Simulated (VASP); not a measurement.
Input of a VASP 6.6.1 run:

The input INCAR:

```
SYSTEM = Pt
PREC = Accurate ; ENCUT = 500
EDIFF = 1E-6 ; ISMEAR = -1
SIGMA = 0.05 ; LREAL = .False.
LASPH = .True. ; NELM = 120
ALGO = Normal ; ISIF = 2
LWAVE = .False. ; LCHARG = .False.
GGA = PE ; NBANDS = 17
GGA_COMPAT = .False.
```

File KPOINTS:

```
regular mesh
0
Gamma
  18 18 10
  0 0 0
```

Contents of POSCAR:

```
Pt
1.0
    2.7597532167      0.0000000000      0.0000000000
   -1.3798766084      2.3900163939      0.0000000000
    0.0000000000      0.0000000000      4.7778952777
Pt
2
Direct
    0.3333333333      0.6666666667      0.2500000000
    0.6666666667      0.3333333333      0.7500000000
```

Potentials or basis: VASP PAW PBE potentials, release 64 (Pt).

The run is started by

```sh
$ cat potpaw_PBE.64/Pt/POTCAR > POTCAR
$ mpirun -np 1 vasp_std > vasp.out
```

(1) Estimate the band gap on the k mesh.

(2) Predict the pressure.

Results:

(1) zero (bands 10 and 11 overlap by 1.28 eV).

(2) -0.5 GPa.

Caveat: spin-orbit coupling is left out, which moves the levels of the heavy elements.

Timing: the PBE single point behind this (2 atoms in its input) took 85 s on one MPI rank of Intel Xeon 8481C. The host was shared, so the time is rough.
